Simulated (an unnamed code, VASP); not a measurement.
Two plane-wave programs on Fe

```xyz
1
Lattice="-1.3498 1.3498 1.3498 1.3498 -1.3498 1.3498 1.3498 1.3498 -1.3498" Properties=species:S:1:pos:R:3 pbc="T T T"
Fe    0.0000    0.0000    0.0000
```

Alike in both runs: functional LDA; k mesh 15 × 15 × 15; occupations fermi-dirac, width 0.1 eV; no spin polarisation.

The unnamed code relaxed the structure, and its values are those at the end. VASP's run is a single point on that final structure, the one shown.

|  | VASP | unnamed code |
| --- | --- | --- |
| version | VASP 6.6.1 | unnamed code |
| potentials or method | VASP PAW LDA potentials, release 64 (Fe), cutoff 520 eV | plane waves (420 eV) with PAW, scalar-relativistic |
| valence electrons in the cell | 8 | 16 |

```tsv
	VASP	unnamed code	unnamed code less VASP
pressure (GPa)	-0.3	0.0	+0.26
```

LDA's correlation is that of Perdew and Zunger in VASP and of Perdew and Wang (1992) in the unnamed code. VASP's potentials hold 8 valence electrons a cell and the unnamed code's 16, so a difference there can come from the potentials and not from the codes.
